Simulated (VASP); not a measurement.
**CoO: single point with LDA+U**

Crystal: CoO.

```xyz
2
Lattice="0.0000 2.1123 2.1123 2.1123 0.0000 2.1123 2.1123 2.1123 0.0000" Properties=species:S:1:pos:R:3 pbc="T T T"
Co    0.0000    0.0000    0.0000
O     2.1123    2.1123    2.1123
```

```json
{
 "Program": "VASP 6.6.1",
 "Task": "single point",
 "Functional": "LDA",
 "Potentials or basis": "VASP PAW LDA potentials, release 64 (Co_sv, O_h)",
 "Cutoff": "1340 eV",
 "k mesh": "10 × 10 × 10",
 "Occupations": "gaussian, width 0.05 eV",
 "Spin": "collinear spin, ferromagnetic start",
 "Starting moments": "[2.82, 0.3] μB",
 "Hubbard terms": "Co d U = 3.3 eV"
}
```

| Quantity | Value |
| --- | --- |
| Pressure | -12.6 GPa |
| Band gap on the k mesh | zero (filled and empty bands overlap) |
| Net moment | 3.00 μB per cell |
| Site moments | Co +2.65; O +0.22 μB |
| Valence electrons inside the program's atomic spheres | Co 14.91; O 3.33 |

Levels at points of the mesh, in eV from the Fermi level:
Spin up:
```tsv
k point	band 9	band 10	band 11	band 12	band 13	band 14	band 15	band 16	band 17	band 18
(0.00, 0.00, 0.00)	-4.19	-4.19	-2.85	-2.85	-2.85	1.40	16.93	17.92	17.92	17.92
(0.50, 0.00, 0.00)	-3.49	-3.49	-2.67	-0.19	-0.19	5.24	9.72	13.58	13.58	20.55
(0.50, 0.50, 0.00)	-4.14	-4.08	-3.43	-3.21	-3.21	6.07	10.14	11.43	16.06	16.06
```
Spin down:
```
           k point  band 6  band 7  band 8  band 9  band 10  band 11  band 12  band 13  band 14  band 15
(0.00, 0.00, 0.00)   -2.33   -2.33   -2.33   -1.20    -1.20    -1.20     1.00     1.00     1.91    16.97
(0.50, 0.00, 0.00)   -7.62   -4.35   -4.35   -0.12    -0.12     0.20     3.67     3.67     5.57    10.47
(0.50, 0.50, 0.00)   -6.33   -3.65   -3.65   -2.37     0.10     0.10     1.53     2.06     6.85    10.61
```

Eigenvalues of the final occupation matrices:
```tsv
site	spin	trace	eigenvalues
site 1 d	1	4.67	0.92 0.92 0.92 0.95 0.95
site 1 d	2	2.04	0.12 0.12 0.60 0.60 0.60
```

Wall time 2.1 min on 1 thread of Intel(R) Xeon(R) Platinum 8259CL CPU @ 2.50GHz (Skylake/Cascade Lake), on a shared host, peak memory 0.26 GiB.

Caveat: the cell stands under tension; a cell with one magnetic atom can't hold antiferromagnetic order, which such compounds often take. The state reached can hang on the start; a lower one may exist.
